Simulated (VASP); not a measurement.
Runs of VASP 6.6.1 on ZnCo3. Symmetry: Fm-3m, No. 225, cubic system. Conventional cell: a = 5.689 Å, b = 5.689 Å, c = 5.689 Å, α = 90.00°, β = 90.00°, γ = 90.00°. Zn (site symmetry m-3m) has 14 Co at 2.46 to 2.84 Å within 3.3 Å. Within 3.3 Å of Co (site symmetry -43m) lie 4 Zn at 2.46 Å and 10 Co at 2.46 to 2.84 Å. Co (site symmetry m-3m) has 8 Co at 2.46 Å and 6 Zn at 2.84 Å within 3.3 Å. 

```csv
spin,fixed moment (μB),pressure (GPa),moment (μB)
collinear,0.0,(b),0.00
collinear,2.2,-19.4,2.20
"collinear, ferromagnetic start",9.0,11.9,9.00
"collinear, ferromagnetic start",4.5,-15.3,4.50
"collinear, ferromagnetic start",6.8,(a),6.80
```

Alike in all rows: task single point; level LDA; potentials or basis VASP PAW LDA potentials, release 64 (Zn, Co); cell as given; k mesh 7 × 7 × 7; cutoff (eV) 600; smearing fermi-dirac 0.05 eV.

Question: Fill in the values left out.

Answer: (a) -5.4; (b) -18.0.

Caveats: the cell stands under tension (at least some runs); the total moment is fixed, so each spin has its own Fermi level and the state may be an excited one (at least some runs); the total moment is fixed, so each spin has its own Fermi level (at least some runs); the cell stands under pressure (at least some runs).

Cost: 5 timed runs behind this (LDA single point; inputs of 4 atoms) needed 1.9 to 2.8 min of wall time each (median 2.2 min), on one MPI rank of Intel Xeon 8259CL. Launch command: `mpirun -np 1 vasp_std > vasp.out`. The hosts were shared with other jobs.
